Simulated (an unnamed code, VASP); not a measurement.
**One calculation of Co, two programs**

INCAR

```
SYSTEM = Co
PREC = Accurate
ENCUT = 520
EDIFF = 1E-7
ISMEAR = -1
SIGMA = 0.05
LREAL = .False.
LASPH = .True.
NELM = 150
ALGO = Normal
ISIF = 2
LWAVE = .False.
LCHARG = .True.
ISPIN = 2
MAGMOM = 2 2
LORBIT = 11
LMAXMIX = 4
GGA = PE
LELF = .True.
LVHAR = .True.
NBANDS = 20
```

File KPOINTS:

```
regular mesh
0
Gamma
  12 12 12
  0 0 0
```

Contents of POSCAR:

```
Co
1.0
    0.0000000000      2.4878961276      2.4878961276
    2.4878961276      0.0000000000      2.4878961276
    2.4878961276      2.4878961276      0.0000000000
Co
2
Direct
    0.0000000000      0.0000000000      0.0000000000
    0.2500000000      0.2500000000      0.2500000000
```

Input for the unnamed code:

```yaml
crystal:
  lattice:
    - [0.0, 2.4878961276, 2.4878961276]
    - [2.4878961276, 0.0, 2.4878961276]
    - [2.4878961276, 2.4878961276, 0.0]
  atoms:
    - { symbol: Co, position: [0.0, 0.0, 0.0], spin: 2.0 }
    - { symbol: Co, position: [0.25, 0.25, 0.25], spin: 2.0 }
magnetization:
  spin_polarized: true
kpoints:
  mp_grid: { grid: [12, 12, 12] }
scf:
  occupations: { method: fermi_dirac, width: 0.05 }
hamiltonian:
  xc: pbe
  pseudopotentials: { kind: all_electron, lapw: { basis_error: 0.0005 } }
output:
  forces: true
  stress: true
  eigenvalues: true
```

Change from the starting cell: volume scaled by 0.9405.

Alike in both runs: task single point; functional PBE; k mesh 12 × 12 × 12; occupations fermi-dirac, width 0.05 eV; collinear spin.

|  | VASP | unnamed code |
| --- | --- | --- |
| version | VASP 6.6.1 | unnamed code |
| potentials or method | VASP PAW PBE potentials, release 64 (Co), cutoff 520 eV | all-electron LAPW, scalar-relativistic |

```tsv
	VASP	unnamed code	unnamed code less VASP
pressure (GPa)	6.3	7.3	+0.98
net moment per atom (μB)	1.69	1.70	+0.009
size of the moment on the site where the two differ most (μB)	1.68	1.73	+0.050
```

Site moments also hang on the region over which each program counts them. The unnamed code ran all-electron here, and VASP with PAW potentials.

Time and hardware:

- unnamed code: 63 s of wall time on 1 thread (processor not recorded), started by `dft run input.yaml --threads 1 --pin off --max-ram 3072MiB --backend cpu --events-out ev --progress --plain --runs-dir out`.

Each run was timed once on a host shared with other jobs, which can slow it. A run may also have computed things that aren't shown. The unnamed code was a development build.
